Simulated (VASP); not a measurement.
Here is a VASP 6.6.1 calculation.

File INCAR:

```
SYSTEM = Al4P4CO
PREC = Accurate
ENCUT = 520
EDIFF = 1E-6
ISMEAR = 0
SIGMA = 0.05
LREAL = .False.
LASPH = .True.
NELM = 120
ALGO = Normal
ISIF = 2
LWAVE = .False.
LCHARG = .False.
LDIPOL = .True.
IDIPOL = 3
DIPOL = 0.5 0.5 0.226
GGA = PE
IVDW = 12
NBANDS = 32
GGA_COMPAT = .False.
NELMDL = -8
```

The input KPOINTS:

```
Automatic mesh
0
Gamma
  6 6 1
  0 0 0
```

POSCAR

```
Al4P4CO
1.0
    7.8537136616     -0.0000000001      0.0000000000
   -3.9268568308      6.8015155450      0.0000000000
    0.0000000000      0.0000000000     18.0017745678
Al P C O
4 4 1 1
Direct
    0.1666666667      0.3333333333      0.2222003161
    0.1666666667      0.8333333333      0.2222003161
    0.6666666667      0.3333333333      0.2222003161
    0.6666666667      0.8333333333      0.2222003161
    0.3333333333      0.1666666667      0.2222988935
    0.3333333333      0.6666666667      0.2222988935
    0.8333333333      0.1666666667      0.2222988935
    0.8333333333      0.6666666667      0.2222988935
    0.5000000000      0.0000000000      0.2105347995
    0.5000000000      0.0000000000      0.2749728912
```

Potentials or basis: VASP PAW PBE potentials, release 64 (Al, P, C, O).

Run with:

```bash
$ cat potpaw_PBE.64/Al/POTCAR potpaw_PBE.64/P/POTCAR potpaw_PBE.64/C/POTCAR potpaw_PBE.64/O/POTCAR > POTCAR
$ mpirun -np 1 vasp_std > vasp.out
```

What does it give for the dispersion energy per atom?

-0.122 eV.

Estimate the band gap on the k mesh.

1.13 eV.

Estimate the largest force.

7.679 eV/Å.

Forces on the atoms (eV/Å):
```
Al   0.000  0.000 -1.000
Al  -0.771 -0.445  0.097
Al   0.000  0.891  0.097
Al   0.771 -0.445  0.097
P   -2.025  1.169 -0.309
P    0.000 -2.339 -0.309
P    2.025  1.169 -0.309
P    0.000  0.000 -0.045
C    0.000  0.000 -5.997
O    0.000  0.000  7.679
```

The PBE+D3(BJ) single point behind this (10 atoms in its input) took 7.5 min of wall time on one MPI rank of Intel Xeon 6975P-C (Granite Rapids). The host was shared with other jobs.
